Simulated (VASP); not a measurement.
# BAs (R3m) in VASP: settings compared, part 2 of 2

VASP 6.6.1.

**3. Single point, HSE06 (epitaxial 111 strain +2.0%)**

POSCAR reads:

```
BAs
1.0
   -0.0380339445      2.4016710116      2.4016710116
    2.4016710116     -0.0380339445      2.4016710116
    2.4016710116      2.4016710116     -0.0380339445
B As
1 1
Direct
   -0.0005846621     -0.0005846621     -0.0005846621
    0.2505846621      0.2505846621      0.2505846621
```

INCAR.step1 reads:

```
SYSTEM = BAs
PREC     = Accurate       ! precision mode
ENCUT    = 520            ! plane-wave cutoff, eV
EDIFF    = 1E-5           ! SCF threshold, eV
ISMEAR   = 0              ! smearing method
SIGMA    = 0.01           ! smearing width, eV
LREAL    = .False.        ! projectors in reciprocal space
LASPH    = .True.         ! aspherical terms in the spheres
NELM     = 60             ! most SCF steps
ALGO     = Normal         ! electronic algorithm
ISIF     = 2              ! what is computed and relaxed
LWAVE    = .True.         ! write WAVECAR
LCHARG   = .False.        ! write CHGCAR
GGA      = PE             ! functional
NBANDS   = 11             ! bands
```

INCAR.step2 reads:

```
SYSTEM = BAs
PREC     = Accurate       ! precision mode
ENCUT    = 520            ! plane-wave cutoff, eV
EDIFF    = 1E-6           ! SCF threshold, eV
ISMEAR   = 0              ! smearing method
SIGMA    = 0.01           ! smearing width, eV
LREAL    = .False.        ! projectors in reciprocal space
LASPH    = .True.         ! aspherical terms in the spheres
NELM     = 60             ! most SCF steps
ALGO     = Normal         ! electronic algorithm
ISIF     = 2              ! what is computed and relaxed
LWAVE    = .False.        ! write WAVECAR
LCHARG   = .False.        ! write CHGCAR
GGA      = PE             ! functional
LHFCALC  = .True.         ! exact exchange
HFSCREEN = 0.2079         ! screening, 1/A
PRECFOCK = Normal       
ISTART   = 1            
NBANDS   = 11             ! bands
```

KPOINTS reads:

```
Automatic mesh
0
Gamma
  6 6 6
  0 0 0
```

Potentials or basis: VASP PAW PBE potentials, release 64 (B, As).

Launch:

```sh
$ cat potpaw_PBE.64/B/POTCAR potpaw_PBE.64/As/POTCAR > POTCAR
$ cp INCAR.step1 INCAR
$ mpirun -np 1 vasp_std > vasp.out
$ cp INCAR.step2 INCAR
$ mpirun -np 1 vasp_std > vasp.out
```

OUTCAR:

```text
SYSTEM = BAs
   PREC = Accurate
   ENCUT = 520
   EDIFF = 1E-6
   ISMEAR = 0
   LREAL = .False.
   LASPH = .True.
   NELM = 60
   ISIF = 2
   GGA = PE
   LHFCALC = .True.
   HFSCREEN = 0.2079
   PRECFOCK = Normal
   ISTART = 1

 ion  position               nearest neighbor table
   1  0.999  0.999  0.999-   2 2.07   2 2.10   2 2.10   2 2.10
   2  0.251  0.251  0.251-   1 2.07   1 2.10   1 2.10   1 2.10

  LATTYP: Found a trigonal (rhomboedric) cell.
 ALAT       =     3.3966886635
 COS(alpha) =     0.4841028445

  Lattice vectors:

 A1 = (  -0.0380339445,   2.4016710116,   2.4016710116)
 A2 = (   2.4016710116,  -0.0380339445,   2.4016710116)
 A3 = (   2.4016710116,   2.4016710116,  -0.0380339445)

Analysis of symmetry for initial positions (statically):
=====================================================================
 Subroutine PRICEL returns:
 Original cell was already a primitive cell.

 Routine SETGRP: Setting up the symmetry group for a
 trigonal (rhombohedral) supercell.

 Subroutine GETGRP returns: Found  6 space group operations
 (whereof  6 operations were pure point group operations)
 out of a pool of 12 trial point group operations.

The static configuration has the point symmetry C_3v.

Analysis of symmetry for dynamics (positions and initial velocities):
=====================================================================
 Subroutine PRICEL returns:
 Original cell was already a primitive cell.

 Routine SETGRP: Setting up the symmetry group for a
 trigonal (rhombohedral) supercell.

 Subroutine GETGRP returns: Found  6 space group operations
 (whereof  6 operations were pure point group operations)
 out of a pool of 12 trial point group operations.

The dynamic configuration has the point symmetry C_3v.

 Subroutine INISYM returns: Found  6 space group operations
 (whereof  6 operations are pure point group operations),
[... 124 lines left out ...]
   ENCUT4O =  -1.0   cutoff for four orbital integrals eV
   NKREDX  =     1    reduce k-point grid by
   NKREDY  =     1    reduce k-point grid by
   NKREDZ  =     1    reduce k-point grid by
   AEXX    =    0.2500 exact exchange contribution
   HFSCREEN=    0.2079 screening length (either q_TF or 0.3 A-1)
   HFSCREENC=   0.2079 screening length for correlation (either q_TF or 0.3 A-1)
   ENCUTFOCK=  -1.0 apply spherical cutoff to Coloumb kernel
   IVDW    =     0    specifies the selected vdW correction
   LEPSILON=     F    determine dielectric tensor
   LRPA    =     F    only Hartree local field effects (RPA)
 non-spin polarized calculation
 Gauss-broadening in eV      SIGMA  =   0.01
  energy-cutoff  :      520.00
  volume of cell :       28.36
 maximum number of plane-waves:       773
 NGX is ok and might be reduce to    28
  NGX = 20; NGY = 20; NGZ = 20

 number of electron       8.0000000 magnetization

 Free energy of the ion-electron system (eV)
  ---------------------------------------------------
  ext. energy  EPLUGINS =         0.00000000
  ---------------------------------------------------
  free energy    TOTEN  =       -13.21015504 eV

  energy without entropy =      -13.21015504  energy(sigma->0) =      -13.21015504

 E-fermi :   5.4509     XC(G=0):  -8.6270

 val. band max:        5.3735139805   @ k =   0.0000   0.0000   0.0000
 cond. band min:       7.2516689717   @ k =   0.3333   0.3333  -0.0000
 fundamental gap:      1.8781549911
 Fermi energy:         5.4508884500

 k-point     1 :       0.0000    0.0000    0.0000
  band No.  band energies     occupation
      1     -11.2873      2.00000
      2       5.2366      2.00000
      3       5.2366      2.00000
      4       5.3735      2.00000
      5       9.2167      0.00000
      6       9.2167      0.00000
      7       9.4933      0.00000
      8      10.7329      0.00000
      9      15.7117      0.00000
     10      19.1663      0.00000
     11      19.1663      0.00000
[... 309 lines left out ...]
 k-point    24 :      -0.3333    0.5000    0.1667
  band No.  band energies     occupation
      1      -6.6934      2.00000
      2      -3.6406      2.00000
      3      -0.0955      2.00000
      4       0.1398      2.00000
      5       9.7352      0.00000
      6      10.2103      0.00000
      7      14.7556      0.00000
      8      15.3223      0.00000
      9      18.7295      0.00000
     10      21.8758      0.00000
     11      22.1894      0.00000

 [... further k-points ...]
[... 5 lines left out ...]
  --------------------------------------------------------------------------------------
  -------------------------------------------------------------------------------------
  Total       -1.0358449     -1.0358449     -1.0358449      0.4099443      0.4099443      0.4099443
  in kB      -58.5112932    -58.5112932    -58.5112932     23.1563343     23.1563343     23.1563343
  external PRESSURE =     -58.5112932 kB  Pullay stress =       0.0000000 kB

 VOLUME and BASIS-vectors are now :
 -----------------------------------------------------------------------------
  energy-cutoff  :      520.00
  volume of cell :       28.36
      direct lattice vectors                 reciprocal lattice vectors
    -0.038033944  2.401671012  2.401671012    -0.203307079  0.206578550  0.206578550
     2.401671012 -0.038033944  2.401671012     0.206578550 -0.203307079  0.206578550
     2.401671012  2.401671012 -0.038033944     0.206578550  0.206578550 -0.203307079

 POSITION                                       TOTAL-FORCE (eV/Angst)
 -----------------------------------------------------------------------------------
      4.76252      4.76252      4.76252        -0.005202     -0.005202     -0.005202
      1.19411      1.19411      1.19411         0.005202      0.005202      0.005202
 -----------------------------------------------------------------------------------
    total drift:                                0.000065      0.000067      0.000068

  FREE ENERGIE OF THE ION-ELECTRON SYSTEM (eV)
  ---------------------------------------------------
  free  energy   TOTEN  =       -13.2101550354 eV

  energy  without entropy=      -13.2101550354  energy(sigma->0) =      -13.21015504
```

OUTCAR.step1:

```text
SYSTEM = BAs
   PREC = Accurate
   ENCUT = 520
   EDIFF = 1E-5
   ISMEAR = 0
   LREAL = .False.
   LASPH = .True.
[... 559 lines left out ...]
      4.76252      4.76252      4.76252        -0.013649     -0.013649     -0.013649
      1.19411      1.19411      1.19411         0.013649      0.013649      0.013649
 -----------------------------------------------------------------------------------
    total drift:                                0.000215      0.000215      0.000215

  FREE ENERGIE OF THE ION-ELECTRON SYSTEM (eV)
  ---------------------------------------------------
  free  energy   TOTEN  =       -11.3834010907 eV

  energy  without entropy=      -11.3834010907  energy(sigma->0) =      -11.38340109
```

Wall time 15 min (1 thread of Oxide Virtual Turin-like, shared host); peak memory 0.24 GiB.

Results:

* Free energy: -13.2102 eV
* Pressure: -5.9 GPa
* Largest force: 0.009 eV/Å
* Band gap on the k mesh: 1.88 eV (least direct gap 3.84 eV)

Forces on the atoms (eV/Å):
```
B   -0.005 -0.005 -0.005
As   0.005  0.005  0.005
```

Stress tensor (GPa, compression positive):
```
-5.85  2.32  2.32
 2.32 -5.85  2.32
 2.32  2.32 -5.85
```

Caveat: the cell differs from its parent crystal (epitaxial 111 strain +2.0%); the cell stands under tension; the PAW data sets were made with another functional, which shifts forces and pressure a little. A k mesh can miss the band edges.

**4. Single point, HSE06 (epitaxial 111 strain +3.0%)**

POSCAR reads:

```
BAs
1.0
   -0.0569994677      2.4066241645      2.4066241645
    2.4066241645     -0.0569994677      2.4066241645
    2.4066241645      2.4066241645     -0.0569994677
B As
1 1
Direct
   -0.0008363756     -0.0008363756     -0.0008363756
    0.2508363756      0.2508363756      0.2508363756
```

INCAR.step1 reads:

```
SYSTEM = BAs
PREC = Accurate ; ENCUT = 520
EDIFF = 1E-5 ; ISMEAR = 0
SIGMA = 0.01 ; LREAL = .False.
LASPH = .True. ; NELM = 60
ALGO = Normal ; ISIF = 2
LWAVE = .True. ; GGA = PE
NBANDS = 11
```

INCAR.step2 reads:

```
SYSTEM = BAs
PREC = Accurate ; ENCUT = 520
EDIFF = 1E-7 ; ISMEAR = 0
SIGMA = 0.01 ; LREAL = .False.
LASPH = .True. ; NELM = 60
ALGO = Normal ; ISIF = 2
LWAVE = .False. ; LCHARG = .True.
GGA = PE ; LHFCALC = .True.
HFSCREEN = 0.2079 ; PRECFOCK = Normal
LELF = .True. ; LVHAR = .True.
ISTART = 1 ; NBANDS = 11
```

KPOINTS reads:

```
regular mesh
0
Gamma
  6 6 6
  0 0 0
```

Launch:

```sh
$ cat potpaw_PBE.64/B/POTCAR potpaw_PBE.64/As/POTCAR > POTCAR
$ cp INCAR.step1 INCAR
$ mpirun -np 1 vasp_std > vasp.out
$ cp INCAR.step2 INCAR
$ mpirun -np 1 vasp_std > vasp.out
```

Wall time 34 min (1 thread of Oxide Virtual Turin-like, shared host); peak memory 0.24 GiB.

Results (log left out):

* Free energy: -13.1769 eV
* Pressure: -7.9 GPa
* Largest force: 0.014 eV/Å
* Band gap on the k mesh: 1.82 eV (least direct gap 3.73 eV)

Forces on the atoms (eV/Å):
```
B   -0.008 -0.008 -0.008
As   0.008  0.008  0.008
```

Stress tensor (GPa, compression positive):
```
-7.85  3.33  3.33
 3.33 -7.85  3.33
 3.33  3.33 -7.85
```

Levels at points of the mesh, in eV from the valence-band top:
```
           k point  band 1  band 2  band 3  band 4  band 5  band 6  band 7  band 8  band 9
(0.00, 0.00, 0.00)  -16.52   -0.18   -0.18    0.00    3.73    3.73    4.02    5.28   10.24
(0.50, 0.00, 0.00)  -13.64   -9.37   -1.93   -1.90    3.23    5.41    5.76    9.85   13.40
(0.50, 0.50, 0.00)  -12.14   -9.26   -4.49   -4.14    1.82    2.30   12.08   12.29   13.86
(0.50, 0.50, 0.50)  -13.28   -9.37   -2.22   -2.22    2.62    5.33    5.33    9.56   13.60
```

Caveat: the cell differs from its parent crystal (epitaxial 111 strain +3.0%); the cell stands under tension; the PAW data sets were made with another functional, which shifts forces and pressure a little.

**5. Overview**

| level | potentials or basis | cell | k mesh | cutoff (eV) | smearing | grid for exact exchange (PRECFOCK) | share of exact exchange | screening parameter | gap on the mesh (eV) | pressure (GPa) | largest force (eV/Å) |
| --- | --- | --- | --- | --- | --- | --- | --- | --- | --- | --- | --- |
| PBE | VASP PAW PBE potentials, release 64 (B, As_d) | a = 3.364 Å, angles 58.4°, 2 atoms, atomic positions A | 10 × 10 × 10 | 560 | fermi-dirac 0.02 eV | - | - | - | 0.96 | 10.5 | 0.03 |
| HSE06 | VASP PAW PBE potentials, release 64 (B, As) | a = 3.397 Å, angles 61.0°, 2 atoms, atomic positions B | 6 × 6 × 6 | 520 | gaussian 0.01 eV | Normal | 0.25 | 0.2079 1/Å | 1.88 | -5.9 | 0.01 |
| HSE06 | VASP PAW PBE potentials, release 64 (B, As) | a = 3.404 Å, angles 61.6°, 2 atoms, atomic positions B | 6 × 6 × 6 | 520 | gaussian 0.01 eV | Normal | 0.25 | 0.2079 1/Å | 1.82 | -7.9 | 0.01 |

Alike in all rows: task single point; no spin polarisation.

Caveats: the cell stands under tension (at least some runs); the PAW data sets were made with another functional, which shifts forces and pressure a little (at least some runs); the cell stands under pressure (at least some runs).

Absolute energies hang on the potentials; compare differences alone.
